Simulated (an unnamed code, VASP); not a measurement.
One calculation of B3C2Br, two programs

Contents of INCAR:

```
  PREC = Accurate
  ENCUT = 600
  EDIFF = 1E-6
  ISMEAR = 0
  SIGMA = 0.1
  LREAL = False
  LASPH = True
  NELM = 60
  ALGO = Fast
  ISIF = 3
  LWAVE = False
  LCHARG = False
  GGA = PE
  IBRION = 2
  NSW = 100
  EDIFFG = -0.01
```

Contents of KPOINTS:

```
regular mesh
0
Gamma
  12 12 6
```

POSCAR

```
B3C2Br
1.0
    3.4349041870      0.0000000000      0.0000000000
    0.0000000000      3.4349041870      0.0000000000
    0.0000000000      0.0000000000      7.2066683167
B C Br
3 2 1
Direct
    0.0000000000      0.0000000000      0.5502822688
    0.5000000000      0.5000000000      0.7125309567
    0.0000000000      0.0000000000      0.7752503335
    0.5000000000      0.0000000000      0.7200300876
    0.0000000000      0.5000000000      0.7200300876
    0.0000000000      0.0000000000      0.2917346056
```

Input for the unnamed code:

```yaml
crystal:
  lattice:
    - [3.434904187, 0.0, 0.0]
    - [0.0, 3.434904187, 0.0]
    - [0.0, 0.0, 7.2066683167]
  atoms:
    - { symbol: B, position: [0.0, 0.0, 0.5502822688] }
    - { symbol: B, position: [0.5, 0.5, 0.7125309567] }
    - { symbol: B, position: [0.0, 0.0, 0.7752503335] }
    - { symbol: C, position: [0.5, 0.0, 0.7200300876] }
    - { symbol: C, position: [0.0, 0.5, 0.7200300876] }
    - { symbol: Br, position: [0.0, 0.0, 0.2917346056] }
basis:
  ecutwfc: 420
kpoints:
  mp_grid: { grid: [12, 12, 6] }
hamiltonian:
  xc: pbe
scf:
  occupations: { method: gaussian, width: 0.1 }
output:
  forces: true
  stress: true
  eigenvalues: true
  write_density: true
  write_potential: true
  elf: true
  volumetric_format: npy
relax:
  adjacent_minimum: "off"
  f_tol: 0.01
  max_steps: 80
  cell: { stress_tol: 0.05 }
```

Alike in both runs: task relaxation of cell and atoms; functional PBE; k mesh 12 × 12 × 6; occupations gaussian, width 0.1 eV; no spin polarisation.

|  | VASP | unnamed code |
| --- | --- | --- |
| version | VASP 6.6.1 | unnamed code |
| potentials or method | VASP PAW PBE potentials, release 64 (B, C, Br) | scalar-relativistic, plane waves, PAW |
| plane-wave cutoff (eV) | 600 | 420 |
| valence electrons in the cell | 24 | 24 |

|  | VASP | unnamed code | unnamed code less VASP |
| --- | --- | --- | --- |
| gap on the k mesh at the Fermi level, each at its own relaxed structure (eV) | none | none | - |
| relaxed volume (Å³/atom) | 14.27 | 14.34 | +0.064 |
| relaxed length of the cell vector where the two differ most in proportion (Å) | 7.203 | 7.235 | +0.0324 |

A gap of «none» marks a metal or a gap that the smearing closes.

Cost of the runs:

|  | unnamed code | VASP |
| --- | --- | --- |
| wall time | 94 s | not given |
| run on | 1 thread | 1 core |
| processor | Arm Neoverse V2 | AMD EPYC 9755 |
| launch command | `dft run input.yaml --threads 1 --pin off --max-ram 2560MiB --backend cpu --events-out ev --progress --plain --runs-dir out` | `mpirun -np 1 vasp_std > vasp.out` |

Each run was timed once on a host shared with other jobs, which can slow it. The unnamed code's time covers its whole relaxation, of 6 steps. The unnamed code was a development build.
